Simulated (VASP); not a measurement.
Here is a VASP 6.6.1 calculation.

File INCAR:

```
SYSTEM = CO
PREC     = Accurate       ! precision mode
ENCUT    = 520            ! plane-wave cutoff, eV
EDIFF    = 1E-6           ! SCF threshold, eV
ISMEAR   = 0              ! smearing method
SIGMA    = 0.01           ! smearing width, eV
LREAL    = .FALSE.        ! projectors in reciprocal space
LASPH    = .TRUE.         ! aspherical terms in the spheres
NELM     = 120            ! most SCF steps
ALGO     = Normal         ! electronic algorithm
ISIF     = 2              ! what is computed and relaxed
LWAVE    = .FALSE.        ! write WAVECAR
LCHARG   = .TRUE.         ! write CHGCAR
GGA      = CA             ! functional
LELF     = .TRUE.         ! ELF
LVHAR    = .TRUE.       
NBANDS   = 12             ! bands
GGA_COMPAT= .FALSE.      
NELMDL   = -8
```

Contents of KPOINTS:

```
Automatic mesh
0
G
  1 1 1
  0 0 0
```

File POSCAR:

```
CO
1.0
   12.0000000000      0.0000000000      0.0000000000
    0.0000000000     12.5000000000      0.0000000000
    0.0000000000      0.0000000000     13.0000000000
O C
1 1
Direct
    0.5000000000      0.5000000000      0.5436613300
    0.5000000000      0.5000000000      0.4563386700
```

Potentials or basis: VASP PAW LDA potentials, release 64 (O, C).

Run with:

```console
$ cat potpaw_LDA.64/O/POTCAR potpaw_LDA.64/C/POTCAR > POTCAR
$ mpirun -np 1 vasp_gam > vasp.out
```

**Question.** Estimate the gap between the frontier levels.

**Answer.** 6.79 eV.

**Question.** What does it give for the largest force?

**Answer.** 0.022 eV/Å.

Forces in eV/Å, atoms in the order of the input:
```
O    0.000  0.000 -0.022
C    0.000  0.000  0.022
```

Cost: the LDA single point behind this (2 atoms in its input) took 1.7 min of wall time on one MPI rank of Intel Xeon 6975P-C (Granite Rapids). The host was shared with other jobs.
